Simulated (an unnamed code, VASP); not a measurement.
**Si: VASP beside the unnamed code**

```
CELL_PARAMETERS angstrom
-3.33997 3.33997 3.33997
3.33997 -3.33997 3.33997
3.33997 3.33997 -3.33997
ATOMIC_POSITIONS crystal
Si 0.20239 0.20239 0.20239
Si 0.50000 0.00000 0.29761
Si 0.29761 0.50000 0.00000
Si 0.00000 0.29761 0.50000
Si 0.79761 0.79761 0.79761
Si 0.50000 0.00000 0.70239
Si 0.70239 0.50000 0.00000
Si 0.00000 0.70239 0.50000
```

Change from the starting cell: volume scaled by 1.02, ions relaxed.

Alike in both runs: functional PBE; k mesh 10 × 10 × 10; occupations fermi-dirac, width 0.05 eV; no spin polarisation.

The unnamed code relaxed the structure, and its values are those at the end. VASP's run is a single point on that final structure, the one shown.

|  | VASP | unnamed code |
| --- | --- | --- |
| version | VASP 6.6.1 | unnamed code |
| potentials or method | VASP PAW PBE potentials, release 64 (Si) | plane-wave PAW, scalar-relativistic |
| plane-wave cutoff (eV) | 520 | 420 |
| valence electrons in the cell | 32 | 32 |

|  | VASP | unnamed code | unnamed code less VASP |
| --- | --- | --- | --- |
| pressure (GPa) | -0.9 | -0.8 | +0.08 |

The functional is the same, so the differences come from potentials, cutoffs and numerics. The unnamed code's warnings: stress scf threshold loose.

Time and hardware:

|  | VASP | unnamed code |
| --- | --- | --- |
| wall time | not given | 20 s |
| run on | 1 core | 1 thread |
| processor | Intel Xeon 6975P-C (Granite Rapids) | Intel Xeon 6975P-C (Granite Rapids) |
| launch command | `mpirun -np 1 vasp_std > vasp.out` | `dft run input.yaml --threads 1 --pin off --max-ram 3072MiB --backend cpu --events-out ev --progress --plain --runs-dir out` |

Each run was timed once on a host shared with other jobs, which can slow it. The unnamed code's time covers its whole relaxation, of 3 steps. The unnamed code was a development build. These times show the scale of the cost.
